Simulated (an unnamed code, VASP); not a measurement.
**Sr4HfO in VASP and in the unnamed code**

```
Sr Hf O
1.0
     4.84500    0.00000    0.00000
     0.00000    4.84500    0.00000
     0.00000    0.00000    9.23945
Sr Hf O
4 1 1
Direct
  0.50000 0.50000 0.81350
  0.50000 0.50000 0.18650
  0.50000 0.00000 0.50000
  0.00000 0.50000 0.50000
  0.00000 0.00000 0.00000
  0.50000 0.50000 0.50000
```

Change from the starting cell: species swapped into the RbFeF4 type (P4/mmm, No. 123).

Alike in both runs: functional PBE; k mesh 4 × 4 × 4; occupations gaussian, width 0.1 eV; no spin polarisation.

The unnamed code relaxed the structure, and its values are those at the end. VASP's run is a single point on that final structure, the one shown.

|  | VASP | unnamed code |
| --- | --- | --- |
| version | VASP 6.6.1 | unnamed code |
| potentials or method | VASP PAW PBE potentials, release 64 (Sr_sv, Hf_pv, O) | scalar-relativistic, plane waves, PAW |
| plane-wave cutoff (eV) | 520 | 420 |
| valence electrons in the cell | 56 | 72 |

|  | VASP | unnamed code | unnamed code less VASP |
| --- | --- | --- | --- |
| gap on the k mesh at the Fermi level (eV) | none | none | - |
| pressure (GPa) | 0.1 | 0.0 | -0.14 |
| rms of the force components (eV/Å) | 0.011 | 0.009 | -0.0021 |

A gap of «none» marks a metal or a gap that the smearing closes. The functional is the same, so the differences come from potentials, cutoffs and numerics. VASP's potentials hold 56 valence electrons a cell and the unnamed code's 72, so a difference there can come from the potentials and not from the codes.

Spin-orbit coupling is off throughout.

Cost of the runs:

|  | VASP | unnamed code |
| --- | --- | --- |
| wall time | not given | 171 s |
| run on | 1 core | 1 thread |
| processor | AMD EPYC 7R43 (Zen 3) | Intel Xeon at 2.7 GHz |
| launch command | `mpirun -np 1 vasp_std > vasp.out` | `dft run input.yaml --threads 1 --pin off --max-ram 2560MiB --backend cpu --events-out ev --progress --plain --runs-dir out` |

Each time is that of a single run on a shared host, so it is rough. The unnamed code's time covers its whole relaxation, of 12 steps. The unnamed code was a development build. These times show the scale of the cost.
